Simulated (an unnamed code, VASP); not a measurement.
## Two plane-wave programs on Cd2TeSe5

The input INCAR:

```
ALGO = Normal
EDIFF = 1E-7
EDIFFG = -0.04
ENCUT = 500
GGA = PE
GGA_COMPAT = False
IBRION = 2
ISIF = 3
ISMEAR = 0
LASPH = True
LCHARG = False
LREAL = False
LWAVE = False
NELM = 120
NELMIN = 4
NSW = 90
PREC = Accurate
SIGMA = 0.1
```

The input KPOINTS:

```
k-points
0
Gamma
  4 4 2
```

POSCAR

```
Cd2TeSe5
1.0
    4.2054710581      0.0000000000      0.0000000000
    0.0000000000      4.7381368216      0.0000000000
    0.0000000000      0.0000000000     14.9392628397
Cd Te Se
2 1 5
Direct
    0.0000000000      0.0000000000      0.0181722673
    0.5000000000      0.5000000000      0.0004196238
    0.0000000000      0.0000000000      0.3487886930
    0.0000000000      0.5000000000      0.1152516605
    0.5000000000      0.0000000000      0.9043333321
    0.5000000000      0.0000000000      0.4447790194
    0.5000000000      0.5000000000      0.6423839357
    0.0000000000      0.5000000000      0.7258714681
```

Input for the unnamed code:

```yaml
crystal:
  lattice:
    - [4.2054710581, 0.0, 0.0]
    - [0.0, 4.7381368216, 0.0]
    - [0.0, 0.0, 14.9392628397]
  atoms:
    - { symbol: Cd, position: [0.0, 0.0, 0.0181722673] }
    - { symbol: Cd, position: [0.5, 0.5, 0.0004196238] }
    - { symbol: Te, position: [0.0, 0.0, 0.348788693] }
    - { symbol: Se, position: [0.0, 0.5, 0.1152516605] }
    - { symbol: Se, position: [0.5, 0.0, 0.9043333321] }
    - { symbol: Se, position: [0.5, 0.0, 0.4447790194] }
    - { symbol: Se, position: [0.5, 0.5, 0.6423839357] }
    - { symbol: Se, position: [0.0, 0.5, 0.7258714681] }
basis:
  ecutwfc: 420
kpoints:
  mp_grid: { grid: [4, 4, 2] }
hamiltonian:
  xc: pbe
scf:
  occupations: { method: gaussian, width: 0.1 }
  lower_state_search: "off"
output:
  forces: true
  stress: true
  eigenvalues: true
relax:
  adjacent_minimum: "off"
  f_tol: 0.04
  max_steps: 70
  cell: { stress_tol: 0.4 }
```

Alike in both runs: task relaxation of cell and atoms; functional PBE; k mesh 4 × 4 × 2; occupations gaussian, width 0.1 eV; no spin polarisation.

|  | VASP | unnamed code |
| --- | --- | --- |
| version | VASP 6.6.1 | unnamed code |
| potentials or method | VASP PAW PBE potentials, release 64 (Cd, Te, Se) | scalar-relativistic, plane waves, PAW |
| plane-wave cutoff (eV) | 500 | 420 |
| valence electrons in the cell | 60 | 136 |

```tsv
	VASP	unnamed code	unnamed code less VASP
gap on the k mesh at the Fermi level, each at its own relaxed structure (eV)	none	none	-
relaxed volume (Å³/atom)	36.40	36.24	-0.163
relaxed length of the cell vector where the two differ most in proportion (Å)	15.239	14.963	-0.2760
```

A gap of «none» marks a metal or a gap that the smearing closes. VASP's potentials hold 60 valence electrons a cell and the unnamed code's 136, so a difference there can come from the potentials and not from the codes.

The k mesh is coarse, so the values compare programs but aren't converged. Spin-orbit coupling is off throughout.

Run times:

- unnamed code: 220 s of wall time on 1 thread of an Intel Xeon at 2.7 GHz, started by `dft run input.yaml --threads 1 --pin off --max-ram 2560MiB --backend cpu --events-out ev --progress --plain --runs-dir out`.

Each run was timed once on a host shared with other jobs, which can slow it. The unnamed code's time covers its whole relaxation, of 6 steps. The unnamed code was a development build.
